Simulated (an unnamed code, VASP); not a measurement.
## One calculation of Sr2In, two programs

The input INCAR:

```
ALGO = Normal
EDIFF = 1E-7
EDIFFG = -0.04
ENCUT = 500
GGA = PE
GGA_COMPAT = F
IBRION = 2
ISIF = 3
ISMEAR = 0
LASPH = T
LCHARG = F
LREAL = F
LWAVE = F
NELM = 120
NELMIN = 4
NSW = 90
PREC = Accurate
SIGMA = 0.1
```

Contents of KPOINTS:

```
k-points
0
Gamma
  6 6 4
```

The input POSCAR:

```
Sr2In
1.0
    4.4754054230      0.0000000000      0.0000000000
   -2.2377027115      3.8758147886      0.0000000000
    0.0000000000      0.0000000000      4.8322483803
Sr In
2 1
Direct
    0.3333333333      0.6666666667      0.5000000000
    0.6666666667      0.3333333333      0.5000000000
    0.0000000000      0.0000000000      0.0000000000
```

Input for the unnamed code:

```yaml
crystal:
  lattice:
    - [4.475405423, 0.0, 0.0]
    - [-2.2377027115, 3.8758147886, 0.0]
    - [0.0, 0.0, 4.8322483803]
  atoms:
    - { symbol: Sr, position: [0.3333333333, 0.6666666667, 0.5] }
    - { symbol: Sr, position: [0.6666666667, 0.3333333333, 0.5] }
    - { symbol: In, position: [0.0, 0.0, 0.0] }
basis:
  ecutwfc: 420
kpoints:
  mp_grid: { grid: [6, 6, 4] }
hamiltonian:
  xc: pbe
scf:
  occupations: { method: gaussian, width: 0.1 }
  lower_state_search: "off"
output:
  forces: true
  stress: true
  eigenvalues: true
relax:
  adjacent_minimum: "off"
  f_tol: 0.04
  max_steps: 70
  cell: { stress_tol: 0.4 }
```

Alike in both runs: task relaxation of cell and atoms; functional PBE; k mesh 6 × 6 × 4; occupations gaussian, width 0.1 eV; no spin polarisation.

|  | VASP | unnamed code |
| --- | --- | --- |
| version | VASP 6.6.1 | unnamed code |
| potentials or method | VASP PAW PBE potentials, release 64 (Sr_sv, In_d) | scalar-relativistic, plane waves, PAW |
| plane-wave cutoff (eV) | 500 | 420 |
| valence electrons in the cell | 33 | 33 |

The unnamed code gave:

```
gap on the k mesh at the Fermi level, each at its own relaxed structure (eV)  : none
relaxed volume (Å³/atom)                                                      : 35.33
relaxed length of the cell vector where the two differ most in proportion (Å) : 3.460
```

Which values does VASP return?

gap on the k mesh at the Fermi level, each at its own relaxed structure (eV): none; relaxed volume (Å³/atom): 35.24; relaxed length of the cell vector where the two differ most in proportion (Å): 3.457.

A gap of «none» marks a metal or a gap that the smearing closes.

Noted on VASP's run: the volume moved by over 15 %.

How long it took:

|  | unnamed code | VASP |
| --- | --- | --- |
| wall time | 18 s | not given |
| run on | 1 thread | 1 core |
| processor | Intel Xeon 6975P-C (Granite Rapids) | AMD EPYC (Zen 3) |
| launch command | `dft run input.yaml --threads 1 --pin off --max-ram 2560MiB --backend cpu --events-out ev --progress --plain --runs-dir out` | `mpirun -np 1 vasp_std > vasp.out` |

Each time is that of a single run on a host shared with other jobs, which can slow it. The unnamed code's time covers its whole relaxation, of 13 steps. The unnamed code was a development build.
